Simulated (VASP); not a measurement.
A run of VASP 6.6.1 is set up as follows.

Contents of INCAR:

```
ALGO = Fast
EDIFF = 1E-6
EDIFFG = -0.04
ENCUT = 600
GGA = PE
IBRION = 2
ISIF = 3
ISMEAR = 0
LASPH = True
LCHARG = False
LREAL = False
LWAVE = False
NELM = 80
NSW = 90
PREC = Accurate
SIGMA = 0.1
```

The input KPOINTS:

```
k-points
0
Gamma
  6 6 6
```

The input POSCAR:

```
Ti2Co
1.0
    0.0000000000      2.6622340596      2.6622340596
    2.6622340596      0.0000000000      2.6622340596
    2.6622340596      2.6622340596      0.0000000000
Ti Co
2 1
Direct
    0.2500000000      0.2500000000      0.2500000000
    0.7500000000      0.7500000000      0.7500000000
    0.0000000000      0.0000000000      0.0000000000
```

Potentials or basis: VASP PAW PBE potentials, release 64 (Ti_sv, Co).

Run with:

```console
$ cat potpaw_PBE.64/Ti_sv/POTCAR potpaw_PBE.64/Co/POTCAR > POTCAR
$ mpirun -np 1 vasp_std > vasp.out
```

Question: What does it give for the relaxed cell?

Answer: a = 4.092 Å, b = 4.092 Å, c = 4.092 Å, α = 60.00°, β = 60.00°, γ = 60.00°.

Question: Predict the space group after relaxing (to 0.05 Å).

Answer: Fm-3m (No. 225).

Final structure:
```
Ti Co
1.0
     0.00000    2.89333    2.89333
     2.89333    0.00000    2.89333
     2.89333    2.89333    0.00000
Ti Co
2 1
Direct
  0.25000 0.25000 0.25000
  0.75000 0.75000 0.75000
  0.00000 0.00000 0.00000
```

 Spin polarisation is off, so any magnetic state and its effect on volume and gap are missing.

Time and hardware: the PBE cell relaxation behind this (3 atoms in its input) took 7.3 min of wall time on one MPI rank of Intel Xeon Platinum 8488C (Sapphire Rapids). The host was shared with other jobs.
